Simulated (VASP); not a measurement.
# VN (l.b) (Fm-3m) in VASP: a series of runs, part 3 of 3

VASP 6.6.1. Earlier steps stand in the parts before.

## Step 6: Relaxation of cell and atoms, LDA

This run uses another cell than the first one, of 8.26 Å³/atom, 0.973 times its volume.

INCAR

```
PREC = Accurate
ENCUT = 600
EDIFF = 1E-7
ISMEAR = 0
SIGMA = 0.1
LREAL = F
LASPH = T
NELM = 120
ALGO = Normal
ISIF = 3
LWAVE = F
LCHARG = F
IBRION = 2
NSW = 100
EDIFFG = -0.002
GGA_COMPAT = F
NELMIN = 4
```

KPOINTS

```
regular mesh
0
Gamma
  18 18 18
```

POSCAR

```
VN
1.0
    0.0000000000      2.0214115156      2.0214115156
    2.0214115156      0.0000000000      2.0214115156
    2.0214115156      2.0214115156      0.0000000000
V N
1 1
Direct
    0.0000000000      0.0000000000      0.0000000000
    0.5000000000      0.5000000000      0.5000000000
```

Potentials or basis: VASP PAW LDA potentials, release 64 (V_sv, N).

Run with:

```bash
$ cat potpaw_LDA.64/V_sv/POTCAR potpaw_LDA.64/N/POTCAR > POTCAR
$ mpirun -np 1 vasp_std > vasp.out
```

OUTCAR:

```text
PREC = Accurate
   ENCUT = 600
   EDIFF = 1E-7
   ISMEAR = 0
   LREAL = F
   LASPH = T
   NELM = 120
   ISIF = 3
   IBRION = 2
   NSW = 100
   EDIFFG = -0.002
   NELMIN = 4

 ion  position               nearest neighbor table
   1  0.000  0.000  0.000-   2 2.02   2 2.02   2 2.02   2 2.02   2 2.02   2 2.02
   2  0.500  0.500  0.500-   1 2.02   1 2.02   1 2.02   1 2.02   1 2.02   1 2.02

  LATTYP: Found a face centered cubic cell.
 ALAT       =     4.0428230312

  Lattice vectors:

 A1 = (   0.0000000000,   2.0214115156,   2.0214115156)
 A2 = (   2.0214115156,   0.0000000000,   2.0214115156)
 A3 = (   2.0214115156,   2.0214115156,   0.0000000000)

Analysis of symmetry for initial positions (statically):
=====================================================================
 Subroutine PRICEL returns:
 Original cell was already a primitive cell.

 Routine SETGRP: Setting up the symmetry group for a
 face centered cubic supercell.

 Subroutine GETGRP returns: Found 48 space group operations
 (whereof 48 operations were pure point group operations)
 out of a pool of 48 trial point group operations.

The static configuration has the point symmetry O_h .

Analysis of symmetry for dynamics (positions and initial velocities):
=====================================================================
 Subroutine PRICEL returns:
 Original cell was already a primitive cell.

 Routine SETGRP: Setting up the symmetry group for a
 face centered cubic supercell.

 Subroutine GETGRP returns: Found 48 space group operations
 (whereof 48 operations were pure point group operations)
 out of a pool of 48 trial point group operations.

The dynamic configuration has the point symmetry O_h .

 Subroutine INISYM returns: Found 48 space group operations
 (whereof 48 operations are pure point group operations),
 and found     1 'primitive' translations

----------------------------------------------------------------------------------------

                                     Primitive cell

[... 128 lines left out ...]

--------------------------------------- Ionic step        1  -------------------------------------------

 number of electron      18.0000000 magnetization

 Free energy of the ion-electron system (eV)
  ---------------------------------------------------
  ext. energy  EPLUGINS =         0.00000000
  ---------------------------------------------------
  free energy    TOTEN  =       -21.52835400 eV

  energy without entropy =      -21.52187944  energy(sigma->0) =      -21.52511672

------------------------ aborting loop because EDIFF is reached ----------------------------------------

  FORCE on cell =-STRESS in cart. coord.  units (eV):
  Direction    XX          YY          ZZ          XY          YZ          ZX
  --------------------------------------------------------------------------------------
  -------------------------------------------------------------------------------------
  Total        0.1088714      0.1088714      0.1088714      0.0000000      0.0000000      0.0000000
  in kB       10.5591786     10.5591786     10.5591786      0.0000000      0.0000000      0.0000000
  external PRESSURE =      10.5591786 kB  Pullay stress =       0.0000000 kB
[... 59 lines left out ...]
--------------------------------------- Ionic step        3  -------------------------------------------

 number of electron      18.0000001 magnetization

 Free energy of the ion-electron system (eV)
  ---------------------------------------------------
  ext. energy  EPLUGINS =         0.00000000
  ---------------------------------------------------
  free energy    TOTEN  =       -21.52851474 eV

  energy without entropy =      -21.52200689  energy(sigma->0) =      -21.52526082

 E-fermi :  12.5721     XC(G=0): -14.2825

 val. band max:       12.5697106070   @ k =   0.1111   0.0556   0.0000
 cond. band min:      12.5722620781   @ k =  -0.3333   0.1111   0.0000
 fundamental gap:      0.0025514712
 Fermi energy:        12.5720575801

 k-point     1 :       0.0000    0.0000    0.0000
  band No.  band energies     occupation
      1     -52.0776      2.00000
      2     -26.0943      2.00000
      3     -26.0943      2.00000
      4     -26.0943      2.00000
      5      -5.5781      2.00000
      6      10.2651      2.00000
      7      10.2651      2.00000
      8      10.2651      2.00000
      9      10.8936      2.00000
     10      10.8936      2.00000
     11      10.8936      2.00000
     12      12.0220      2.00000
     13      12.0220      2.00000
[... 354 lines left out ...]
  band No.  band energies     occupation
      1     -52.0287      2.00000
      2     -26.3974      2.00000
      3     -26.1428      2.00000
      4     -26.1133      2.00000
      5      -4.3462      2.00000
      6       6.3005      2.00000
      7       7.3215      2.00000
      8       7.6633      2.00000
      9      11.7708      2.00000
     10      12.1183      2.00000
     11      12.7105      0.05029
     12      14.9256      0.00000
     13      15.9690      0.00000

 [... further k-points ...]
[... 5 lines left out ...]
  --------------------------------------------------------------------------------------
  -------------------------------------------------------------------------------------
  Total       -0.0017406     -0.0017406     -0.0017406     -0.0000000      0.0000000     -0.0000000
  in kB       -0.1683272     -0.1683272     -0.1683272     -0.0000000      0.0000000     -0.0000000
  external PRESSURE =      -0.1683272 kB  Pullay stress =       0.0000000 kB
[... 17 lines left out ...]
  FREE ENERGIE OF THE ION-ELECTRON SYSTEM (eV)
  ---------------------------------------------------
  free  energy   TOTEN  =       -21.5285147398 eV

  energy  without entropy=      -21.5220068914  energy(sigma->0) =      -21.52526082

 reached required accuracy - stopping structural energy minimisation
```

OSZICAR:

```text
N       E                     dE             d eps       ncg     rms          rms(c)
DAV:   1     0.159989357613E+03    0.15999E+03   -0.10946E+04  5070   0.176E+03
[... 25 lines left out ...]
DAV:   1    -0.215339111466E+02   -0.58569E-02   -0.12406E-01  5075   0.575E+00    0.954E-01
DAV:   2    -0.215300006362E+02    0.39105E-02   -0.25273E-02  5080   0.259E+00    0.277E-01
DAV:   3    -0.215286905981E+02    0.13100E-02   -0.44810E-03  6104   0.831E-01    0.135E-01
DAV:   4    -0.215285272292E+02    0.16337E-03   -0.71923E-04  5395   0.383E-01    0.565E-02
DAV:   5    -0.215285190763E+02    0.81529E-05   -0.49732E-05  5125   0.905E-02    0.192E-02
DAV:   6    -0.215285147127E+02    0.43636E-05   -0.14766E-05  5315   0.366E-02    0.579E-03
DAV:   7    -0.215285147398E+02   -0.27060E-07   -0.38362E-07  5107   0.762E-03
   3 F= -.21528515E+02 E0= -.21525261E+02  d E =-.160742E-03
```

Wall time 32 s (1 thread of Intel Xeon 6975P-C (Granite Rapids), shared host); peak memory 0.17 GiB.

What came out:

```
Free energy                            : -21.5285 eV
Relaxed volume                         : 8.28 Å³/atom
Relaxed cell                           : a = 2.861 Å, b = 2.861 Å, c = 2.861 Å, α = 60.00°, β = 60.00°, γ = 60.00°
Space group after relaxing (to 0.05 Å) : Fm-3m (No. 225)
Energy gained by relaxing              : 0.1 meV/atom
Ionic steps                            : 3
Pressure after relaxing                : 0.0 GPa
```

Step by step:
| step | energy change (eV) | largest force (eV/Å) | pressure (GPa) | volume (Å³) |
| --- | --- | --- | --- | --- |
| 1 | 0.0000 | 0.0000 | 1.06 | 16.52 |
| 2 | 0.0003 | 0.0000 | -1.75 | 16.65 |
| 3 | -0.0002 | 0.0000 | -0.02 | 16.57 |

Final structure:
```yaml
crystal:
  lattice:
    - [0.00000, 2.02336, 2.02336]
    - [2.02336, 0.00000, 2.02336]
    - [2.02336, 2.02336, 0.00000]
  atoms:
    - { symbol: V, position: [0.00000, 0.00000, 0.00000] }
    - { symbol: N, position: [0.50000, 0.50000, 0.50000] }
```

Caveat: the bands computed are all filled at some k points, so no gap is given; the run has no spin polarisation.

## Step 7: Summary

```csv
task,cell,k mesh,gap on the mesh (eV),pressure (GPa),relaxed volume (Å³/atom)
single point,"a = 2.885 Å, angles 60.0°, 2 atoms",8 × 8 × 8,none,-8.5,-
single point,"a = 2.859 Å, angles 60.0°, 2 atoms",8 × 8 × 8,none,1.1,-
relaxation of cell and atoms,"relaxed from a = 2.885 Å, angles 60.0°, 2 atoms",8 × 8 × 8,-,-0.1,8.29
single point,"a = 2.858 Å, angles 60.0°, 2 atoms",18 × 18 × 18,none,1.1,-
relaxation of cell and atoms,"relaxed from a = 2.859 Å, angles 60.0°, 2 atoms",18 × 18 × 18,-,0.0,8.28
```

Alike in all rows: level LDA; potentials or basis VASP PAW LDA potentials, release 64 (V_sv, N); no spin polarisation; cutoff (eV) 600; smearing gaussian 0.1 eV.

Caveats: the run has no spin polarisation; the bands computed are all filled at some k points, so no gap is given (some runs).

Total energies depend on the potentials used, so only differences within one code and one set of settings carry meaning.
